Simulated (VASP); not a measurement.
The system is YbSn.

```xyz
2
Lattice="3.5072 0.0000 0.0000 0.0000 3.5072 0.0000 0.0000 0.0000 4.4000" Properties=species:S:1:pos:R:3 pbc="T T T"
Yb    1.7536    1.7536    2.2000
Sn    0.0000    0.0000    0.0000
```

- Program: VASP 6.6.1
- Task: relaxation of cell and atoms
- Functional: LDA
- Potentials or basis: VASP PAW PBE potentials, release 64 (Yb, Sn_d)
- Cutoff: 600 eV
- k mesh: 6 × 6 × 5
- Occupations: gaussian, width 0.05 eV
- Spin: no spin polarisation

At the start: pressure -4.8 GPa; volume 27.06 Å³/atom.

Question: How do energy, volume and symmetry change on relaxing?

Answer: Over 15 steps the energy falls by 52.3 meV/atom and the volume is 24.38 Å³/atom (-9.9 %); space group P4/mmm (No. 123, to 0.1 Å) before and after.

Step by step:
| step | energy change (eV) | largest force (eV/Å) | pressure (GPa) | volume (Å³) |
| --- | --- | --- | --- | --- |
| 1 | 0.0000 | 0.0000 | -4.76 | 54.12 |
| 2 | -0.0904 | 0.0000 | 0.89 | 48.07 |
| 3 | -0.0916 | 0.0000 | 0.80 | 48.61 |
| 4 | -0.0907 | 0.0000 | -0.81 | 49.10 |
| 5 | -0.0915 | 0.0000 | 0.82 | 48.78 |
| 6 | -0.0912 | 0.0000 | -0.10 | 48.94 |
| 7 | -0.0996 | 0.0000 | -2.26 | 48.88 |
| 8 | -0.1031 | 0.0000 | 2.75 | 48.67 |
| 9 | -0.1047 | 0.0000 | -0.14 | 48.76 |
| 10 | -0.1047 | 0.0000 | -0.12 | 48.75 |
| 11 | -0.1046 | 0.0000 | 0.22 | 48.59 |
| 12 | -0.1047 | 0.0000 | 0.16 | 48.69 |
| 13 | -0.1047 | 0.0000 | 0.31 | 48.72 |
| 14 | -0.1047 | 0.0000 | 0.38 | 48.75 |
| 15 | -0.1047 | 0.0000 | 0.05 | 48.75 |

Final structure:
```
CELL_PARAMETERS angstrom
3.31886 0.00000 0.00000
0.00000 3.31886 0.00000
0.00000 0.00000 4.42601
ATOMIC_POSITIONS crystal
Yb 0.50000 0.50000 0.50000
Sn 0.00000 0.00000 0.00000
```

Caveat: the PAW data sets were made with another functional, which shifts forces and pressure a little.

The LDA cell relaxation behind this (2 atoms in its input) took 8.3 min (wall time) on one MPI rank of Intel Xeon 8481C. The command was `mpirun -np 1 vasp_std > vasp.out`. The host was shared, so the time is rough.
